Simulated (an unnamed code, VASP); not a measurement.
**One calculation of C, two programs**

```
CELL_PARAMETERS angstrom
0.00000 2.00576 2.00576
2.00576 0.00000 2.00576
2.00576 2.00576 0.00000
ATOMIC_POSITIONS crystal
C 0.25000 0.25000 0.25000
C 0.75000 0.75000 0.75000
C 0.00000 0.00000 0.00000
```

Alike in both runs: task relaxation of cell and atoms; functional PBE; k mesh 8 × 8 × 8; occupations gaussian, width 0.1 eV; no spin polarisation.

```csv
,VASP,unnamed code
version,VASP 6.6.1,unnamed code
potentials or method,"VASP PAW PBE potentials, release 64 (C), cutoff 600 eV","scalar-relativistic, plane waves, PAW"
valence electrons in the cell,12,12
```

```tsv
	VASP	unnamed code	unnamed code less VASP
gap on the k mesh at the Fermi level, each at its own relaxed structure (eV)	none	none	-
relaxed volume (Å³/atom)	6.76	6.78	+0.018
relaxed cell length with the largest relative difference (Å)	3.061	3.064	+0.0027
```

A gap of «none» marks a metal or a gap that the smearing closes.

Noted on VASP's run: the volume moved by over 15 %.

Run times:

- unnamed code: 2.3 s of wall time on 1 thread of an Intel Xeon 6975P-C (Granite Rapids), started by `dft run input.yaml --threads 1 --pin off --max-ram 2560MiB --backend cpu --events-out ev --progress --plain --runs-dir out`.

Each run was timed once on a host shared with other jobs, which can slow it. The unnamed code's time covers its whole relaxation, of 8 steps. The unnamed code was a development build.
